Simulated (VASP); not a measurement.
# Au (Fm-3m) in VASP: notebook

The runs below take Au through single point, with PBE.

Program: VASP 6.6.1. These are calculated values, not measurements. Logs are shortened: lines on timing, memory, paths and dates and some standing lists are left out, and cuts for length are marked.

**1. The cell of the first run**

Symmetry: Fm-3m, No. 225, cubic system. The conventional cell has a = 4.157 Å, b = 4.157 Å, c = 4.157 Å, α = 90.00°, β = 90.00°, γ = 90.00°. Au (site symmetry m-3m) has 12 Au at 2.94 Å within 3.9 Å.

**2. Single point, PBE**

Contents of INCAR:

```
SYSTEM = Au
PREC = Accurate ; ENCUT = 520
EDIFF = 1E-6 ; ISMEAR = -1
SIGMA = 0.03 ; LREAL = .False.
LASPH = .True. ; NELM = 100
ALGO = Normal ; ISIF = 2
LWAVE = .False. ; LCHARG = .False.
GGA = PE ; NBANDS = 12
```

Contents of KPOINTS:

```
regular mesh
0
Gamma
  14 14 14
  0 0 0
```

Contents of POSCAR:

```
Au
1.0
    0.0000000000      2.0782666844      2.0782666844
    2.0782666844      0.0000000000      2.0782666844
    2.0782666844      2.0782666844      0.0000000000
Au
1
Direct
    0.0000000000      0.0000000000      0.0000000000
```

Potentials or basis: VASP PAW PBE potentials, release 64 (Au).

On the command line:

```
> cat potpaw_PBE.64/Au/POTCAR > POTCAR
> mpirun -np 1 vasp_std > vasp.out
```

OUTCAR:

```text
SYSTEM = Au
   PREC = Accurate
   ENCUT = 520
   EDIFF = 1E-6
   ISMEAR = -1
   LREAL = .False.
   LASPH = .True.
   NELM = 100
   ISIF = 2
   GGA = PE

 ion  position               nearest neighbor table
   1  0.000  0.000  0.000-

  LATTYP: Found a face centered cubic cell.
 ALAT       =     4.1565333688

  Lattice vectors:

 A1 = (   0.0000000000,   2.0782666844,   2.0782666844)
 A2 = (   2.0782666844,   0.0000000000,   2.0782666844)
 A3 = (   2.0782666844,   2.0782666844,   0.0000000000)

Analysis of symmetry for initial positions (statically):
=====================================================================
 Subroutine PRICEL returns:
 Original cell was already a primitive cell.

 Routine SETGRP: Setting up the symmetry group for a
 face centered cubic supercell.

 Subroutine GETGRP returns: Found 48 space group operations
 (whereof 48 operations were pure point group operations)
 out of a pool of 48 trial point group operations.

The static configuration has the point symmetry O_h .

Analysis of symmetry for dynamics (positions and initial velocities):
=====================================================================
 Subroutine PRICEL returns:
 Original cell was already a primitive cell.

 Routine SETGRP: Setting up the symmetry group for a
 face centered cubic supercell.

 Subroutine GETGRP returns: Found 48 space group operations
 (whereof 48 operations were pure point group operations)
 out of a pool of 48 trial point group operations.

The dynamic configuration has the point symmetry O_h .

 Subroutine INISYM returns: Found 48 space group operations
 (whereof 48 operations are pure point group operations),
 and found     1 'primitive' translations

----------------------------------------------------------------------------------------

                                     Primitive cell

  volume of cell :      17.9529

  direct lattice vectors                    reciprocal lattice vectors
     0.000000000  2.078266684  2.078266684    -0.240585101  0.240585101  0.240585101
     2.078266684  0.000000000  2.078266684     0.240585101 -0.240585101  0.240585101
     2.078266684  2.078266684  0.000000000     0.240585101  0.240585101 -0.240585101

  length of vectors
     2.939112931  2.939112931  2.939112931     0.416705618  0.416705618  0.416705618

  position of ions in fractional coordinates (direct lattice)
     0.000000000  0.000000000  0.000000000

  ion indices of the primitive-cell ions
   primitive index   ion index
                 1           1

----------------------------------------------------------------------------------------

 KPOINTS: regular mesh

Automatic generation of k-mesh.
 Grid dimensions read from file:
 generate k-points for:   14   14   14

 Generating k-lattice:

  Cartesian coordinates                     Fractional coordinates (reciprocal lattice)
    -0.017184650  0.017184650  0.017184650     0.071428571  0.000000000  0.000000000
     0.017184650 -0.017184650  0.017184650     0.000000000  0.071428571  0.000000000
     0.017184650  0.017184650 -0.017184650     0.000000000  0.000000000  0.071428571

  Length of vectors
     0.029764687  0.029764687  0.029764687

  Shift w.r.t. Gamma in fractional coordinates (k-lattice)
     0.000000000  0.000000000  0.000000000

 Subroutine IBZKPT returns following result:
 ===========================================

 Found    104 irreducible k-points:

 Following reciprocal coordinates:
            Coordinates               Weight
  0.000000  0.000000  0.000000      1.000000
  0.071429  0.000000  0.000000      8.000000
  0.142857  0.000000  0.000000      8.000000
  0.214286  0.000000  0.000000      8.000000
  0.285714  0.000000  0.000000      8.000000
  0.357143  0.000000  0.000000      8.000000
[... 16 lines left out ...]
  0.214286  0.142857  0.000000     24.000000
  0.285714  0.142857  0.000000     24.000000
 [... further k-points ...]
   k-points           NKPTS =    104   k-points in BZ     NKDIM =    104   number of bands    NBANDS=     12
   number of dos      NEDOS =    301   number of ions     NIONS =      1
   total plane-waves  NPLWV =  13824
   dimension x,y,z NGX =    24 NGY =   24 NGZ =   24
   dimension x,y,z NGXF=    48 NGYF=   48 NGZF=   48
   ions per type =               1
   NGX,Y,Z   is equivalent  to a cutoff of  13.58, 13.58, 13.58 a.u.
   NGXF,Y,Z  is equivalent  to a cutoff of  27.15, 27.15, 27.15 a.u.
 SYSTEM =  Au
   PREC   = accura    normal or accurate (medium, high low for compatibility)
   ISTART =      0    job   : 0-new  1-cont  2-samecut
   ICHARG =      2    charge: 1-file 2-atom 10-const
   ISPIN  =      1    spin polarized calculation?
   LNONCOLLINEAR =      F non collinear calculations
   LSORBIT =      F    spin-orbit coupling
   LASPH  =      T    aspherical Exc in radial PAW
   ENCUT  =  520.0 eV  38.22 Ry    6.18 a.u.   5.46  5.46  5.46*2*pi/ulx,y,z
   NELM   =    100;   NELMIN=  2; NELMDL= -5     # of ELM steps
   EDIFF  = 0.1E-05   stopping-criterion for ELM
   LREAL  =      F    real-space projection
   EDIFFG = 0.1E-04   stopping-criterion for IOM
   NSW    =      0    number of steps for IOM
   IBRION =     -1    ionic relax: 0-MD 1-quasi-New 2-CG
   NFREE  =      0    steps in history (QN), initial steepest desc. (CG)
   ISIF   =      2    stress and relaxation
   ISYM   =      2    0-nonsym 1-usesym 2-fastsym
   POTIM  = 0.5000    time-step for ionic-motion
   TEBEG  =    0.0;   TEEND  =   0.0 temperature during run
   PSTRESS=    0.0 pullay stress
   NELECT =      11.0000    total number of electrons
   NUPDOWN=      -1.0000    fix difference up-down
   EMIN   =  10.00;   EMAX   =-10.00  energy-range for DOS
   EFERMI =   0.00;   METHOD = LEGACY
   ISMEAR =    -1;   SIGMA  =   0.03  broadening in eV -4-tet -1-fermi 0-gaus
   EFERMI_NEDOS =   21; number of points for ismear=-14 and -15
   IALGO  =     38    algorithm
   IMIX   =      4    mixing-type and parameters
     AMIX     =   0.40;   BMIX     =  1.00
     AMIX_MAG =   1.60;   BMIX_MAG =  1.00
  volume/ion in A,a.u.               =      17.95       121.15
  Fermi-wavevector in a.u.,A,eV,Ry     =   1.390468  2.627604 26.305536  1.933402
  Thomas-Fermi vector in A             =   2.514400
   LORBIT       =      0    0 simple, 1 ext, 2 COOP (PROOUT), +10 PAW based schemes
   GGA     = PE    functional components
   LHFCALC =     F    Hartree Fock is set to
   AEXX    =    0.0000 exact exchange contribution
   IVDW    =     0    specifies the selected vdW correction
   LEPSILON=     F    determine dielectric tensor
   LRPA    =     F    only Hartree local field effects (RPA)
 non-spin polarized calculation
  energy-cutoff  :      520.00
  volume of cell :       17.95
 maximum number of plane-waves:       531
 NGX is ok and might be reduce to    24
   NGX = 11   NGY = 11   NGZ = 11

 number of electron      11.0000002 magnetization

 Free energy of the ion-electron system (eV)
  ---------------------------------------------------
  ext. energy  EPLUGINS =         0.00000000
  ---------------------------------------------------
  free energy    TOTEN  =        -3.21843082 eV

  energy without entropy =       -3.21777814  energy(sigma->0) =       -3.21810448

 E-fermi :   8.5452     XC(G=0): -12.4076

 val. band max:        8.4666788224   @ k =   0.5000   0.0714   0.0000
 cond. band min:       8.6124925759   @ k =   0.5000   0.3571   0.1429
 fundamental gap:      0.1458137535
 Fermi energy:         8.5452437637

 k-point     1 :       0.0000    0.0000    0.0000
  band No.  band energies     occupation
      1      -0.6881      2.00000
      2       4.2041      2.00000
      3       4.2041      2.00000
      4       4.2041      2.00000
      5       5.5853      2.00000
      6       5.5853      2.00000
      7      23.2095      0.00000
      8      26.9096      0.00000
      9      26.9096      0.00000
     10      26.9096      0.00000
     11      31.6509      0.00000
     12      35.7409      0.00000

 k-point     2 :       0.0714    0.0000    0.0000
  band No.  band energies     occupation
      1      -0.5186      2.00000
      2       4.1529      2.00000
      3       4.2601      2.00000
      4       4.2601      2.00000
      5       5.5615      2.00000
      6       5.5615      2.00000
      7      23.3874      0.00000
      8      25.8068      0.00000
      9      27.0927      0.00000
     10      27.0927      0.00000
     11      32.3533      0.00000
     12      34.2281      0.00000

 k-point     3 :       0.1429    0.0000    0.0000
  band No.  band energies     occupation
      1      -0.0330      2.00000
      2       4.0406      2.00000
      3       4.3893      2.00000
      4       4.3893      2.00000
      5       5.5321      2.00000
      6       5.5321      2.00000
      7      23.2257      0.00000
      8      24.2208      0.00000
      9      27.5708      0.00000
     10      27.5708      0.00000
     11      30.9881      0.00000
     12      33.1162      0.00000
[... 286 lines left out ...]
 k-point    23 :       0.2143    0.1429    0.0000
  band No.  band energies     occupation
      1       0.7399      2.00000
      2       3.6227      2.00000
      3       4.6803      2.00000
      4       4.7705      2.00000
      5       5.1608      2.00000
      6       5.8819      2.00000
      7      23.0117      0.00000
      8      24.6426      0.00000
      9      25.1285      0.00000
     10      26.4757      0.00000
     11      29.0236      0.00000
     12      32.7804      0.00000

 k-point    24 :       0.2857    0.1429    0.0000
  band No.  band energies     occupation
      1       1.4436      2.00000
      2       3.5526      2.00000
      3       4.4725      2.00000
      4       4.8390      2.00000
      5       5.6416      2.00000
      6       6.1042      2.00000
      7      20.2726      0.00000
      8      24.5300      0.00000
      9      24.5651      0.00000
     10      26.4978      0.00000
     11      29.0644      0.00000
     12      32.6766      0.00000

 [... further k-points ...]

------------------------ aborting loop because EDIFF is reached ----------------------------------------

  FORCE on cell =-STRESS in cart. coord.  units (eV):
  Direction    XX          YY          ZZ          XY          YZ          ZX
  --------------------------------------------------------------------------------------
  -------------------------------------------------------------------------------------
  Total       -0.0249248     -0.0249248     -0.0249248      0.0000000     -0.0000000     -0.0000000
  in kB       -2.2243764     -2.2243764     -2.2243764      0.0000000     -0.0000000     -0.0000000
  external PRESSURE =      -2.2243764 kB  Pullay stress =       0.0000000 kB

 VOLUME and BASIS-vectors are now :
 -----------------------------------------------------------------------------
  energy-cutoff  :      520.00
  volume of cell :       17.95
      direct lattice vectors                 reciprocal lattice vectors
     0.000000000  2.078266684  2.078266684    -0.240585101  0.240585101  0.240585101
     2.078266684  0.000000000  2.078266684     0.240585101 -0.240585101  0.240585101
     2.078266684  2.078266684  0.000000000     0.240585101  0.240585101 -0.240585101

 POSITION                                       TOTAL-FORCE (eV/Angst)
 -----------------------------------------------------------------------------------
      0.00000      0.00000      0.00000         0.000000      0.000000     -0.000000
 -----------------------------------------------------------------------------------
    total drift:                               -0.000000      0.000000      0.000000

  FREE ENERGIE OF THE ION-ELECTRON SYSTEM (eV)
  ---------------------------------------------------
  free  energy   TOTEN  =        -3.2184308172 eV

  energy  without entropy=       -3.2177781411  energy(sigma->0) =       -3.21810448
```

Run time: 12 s. Hardware: 1 thread of Intel Xeon 8259CL, shared host; peak memory 0.16 GiB.

Results:

```yaml
Free_energy: -3.2184 eV
Pressure: -0.2 GPa
Band_gap_on_the_k_mesh: zero (an odd number of electrons rules out a gap without spin polarisation)
```

Caveat: spin-orbit coupling is left out, which moves the levels of the heavy elements.

**3. Single point, PBE, non-collinear spin, zero start, spin-orbit coupling**

Contents of INCAR:

```
SYSTEM = Au
PREC     = Accurate       ! precision mode
ENCUT    = 520            ! plane-wave cutoff, eV
EDIFF    = 1E-7           ! SCF threshold, eV
ISMEAR   = -1             ! smearing method
SIGMA    = 0.03           ! smearing width, eV
LREAL    = .False.        ! projectors in reciprocal space
LASPH    = .True.         ! aspherical terms in the spheres
NELM     = 150            ! most SCF steps
ALGO     = Normal         ! electronic algorithm
ISIF     = 2              ! what is computed and relaxed
LWAVE    = .False.        ! write WAVECAR
LCHARG   = .False.        ! write CHGCAR
MAGMOM   = 0 0 0          ! initial moments
LORBIT   = 11             ! projections on sites
LSORBIT  = .True.         ! spin-orbit coupling
GGA_COMPAT= .False.      
LORBMOM  = .True.       
LMAXMIX  = 4              ! l up to which the mixer works
GGA      = PE             ! functional
NBANDS   = 22             ! bands
```

Contents of KPOINTS:

```
Automatic mesh
0
Gamma
  14 14 14
  0 0 0
```

POSCAR is that of step 2.

Potentials or basis: VASP PAW PBE potentials, release 64 (Au).

On the command line:

```
> cat potpaw_PBE.64/Au/POTCAR > POTCAR
> mpirun -np 1 vasp_ncl > vasp.out
```

It took 2.3 min on 1 thread of Intel Xeon 8259CL, shared host; peak memory 0.24 GiB.

The run converged. Its results:

| Item | Value |
| --- | --- |
| Free energy | -3.5041 eV |
| Pressure | -1.3 GPa |
| Net moment | 0.00 μB per cell |
| Valence electrons inside the program's atomic spheres | Au 9.59 |

Moments on the atoms (μB; x, y, z):
```
Au  0.00 0.00 0.00
```
